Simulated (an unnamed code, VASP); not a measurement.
**One calculation of TaCl3F, two programs**

File INCAR:

```
SYSTEM = TaCl3F
PREC     = Accurate       ! precision mode
ENCUT    = 600            ! plane-wave cutoff, eV
EDIFF    = 1E-6           ! SCF threshold, eV
ISMEAR   = 0              ! smearing method
SIGMA    = 0.15           ! smearing width, eV
LREAL    = .FALSE.        ! projectors in reciprocal space
LASPH    = .TRUE.         ! aspherical terms in the spheres
NELM     = 100            ! most SCF steps
ALGO     = Normal         ! electronic algorithm
ISIF     = 3              ! what is computed and relaxed
LWAVE    = .FALSE.        ! write WAVECAR
LCHARG   = .FALSE.        ! write CHGCAR
GGA      = PE             ! functional
IBRION   = 2              ! ionic algorithm
NSW      = 36             ! ionic steps
EDIFFG   = -0.08          ! ionic threshold
```

KPOINTS

```
Automatic mesh
0
G
  3 3 2
  0 0 0
```

The input POSCAR:

```
TaCl3F
1.0
    5.6314868000     -3.3000000000      0.0000000000
    5.6314868000      3.3000000000      0.0000000000
   -5.1268559800      0.0000000000      5.8783796900
Ta Cl F
2 6 2
Direct
    0.7800000000      0.2200000000      0.0000000000
    0.2200000000      0.7800000000      0.0000000000
    0.5030000000      0.0330000000      0.3040000000
    0.0330000000      0.5030000000      0.3040000000
    0.4970000000      0.9670000000      0.6960000000
    0.9670000000      0.4970000000      0.6960000000
    0.0300000000      0.0300000000      0.8000000000
    0.9700000000      0.9700000000      0.2000000000
    0.5180000000      0.5180000000      0.8580000000
    0.4820000000      0.4820000000      0.1420000000
```

Input for the unnamed code:

```yaml
crystal:
  lattice:
    - [5.6314868, -3.3, 0.0]
    - [5.6314868, 3.3, 0.0]
    - [-5.12685598, 0.0, 5.87837969]
  atoms:
    - { symbol: Ta, position: [0.78, 0.22, 0.0] }
    - { symbol: Ta, position: [0.22, 0.78, 0.0] }
    - { symbol: Cl, position: [0.503, 0.033, 0.304] }
    - { symbol: Cl, position: [0.033, 0.503, 0.304] }
    - { symbol: Cl, position: [0.497, 0.967, 0.696] }
    - { symbol: Cl, position: [0.967, 0.497, 0.696] }
    - { symbol: Cl, position: [0.03, 0.03, 0.8] }
    - { symbol: Cl, position: [0.97, 0.97, 0.2] }
    - { symbol: F, position: [0.518, 0.518, 0.858] }
    - { symbol: F, position: [0.482, 0.482, 0.142] }
basis:
  ecutwfc: 420
kpoints:
  mp_grid: { grid: [3, 3, 2] }
hamiltonian:
  xc: pbe
scf:
  occupations: { method: gaussian, width: 0.15 }
  lower_state_search: "off"
output:
  forces: true
  stress: true
  eigenvalues: true
relax:
  adjacent_minimum: "off"
  f_tol: 0.08
  max_steps: 16
  cell: { stress_tol: 0.8 }
```

Alike in both runs: task relaxation of cell and atoms; functional PBE; k mesh 3 × 3 × 2; occupations gaussian, width 0.15 eV; no spin polarisation.

|  | VASP | unnamed code |
| --- | --- | --- |
| version | VASP 6.6.1 | unnamed code |
| potentials or method | VASP PAW PBE potentials, release 64 (Ta_pv, Cl, F), cutoff 600 eV | scalar-relativistic, plane waves, PAW |
| valence electrons in the cell | 78 | 82 |

```tsv
	VASP	unnamed code	unnamed code less VASP
gap on the k mesh at the Fermi level, each at its own relaxed structure (eV)	0.87	0.89	+0.022
relaxed volume (Å³/atom)	26.62	28.18	+1.556
relaxed length of the cell vector where the two differ most in proportion (Å)	7.077	7.255	+0.1777
```

One of these differences is far larger than is usual between the two programs; its cause wasn't traced. VASP's potentials hold 78 valence electrons a cell and the unnamed code's 82, so a difference there can come from the potentials and not from the codes.

The k mesh is coarse, so the values compare programs but aren't converged. Neither program's run includes spin-orbit coupling. Noted on VASP's run: the volume moved by over 15 %.

Cost of the runs:

- unnamed code: 71 s of wall time on 1 thread of an Arm Neoverse V1, started by `dft run input.yaml --threads 1 --pin off --max-ram 2560MiB --backend cpu --events-out ev --progress --plain --runs-dir out`.

Each time is that of a single run on a shared host, so it is rough. The unnamed code's time covers its whole relaxation, of 9 steps. The unnamed code was a development build. These times show the scale of the cost.
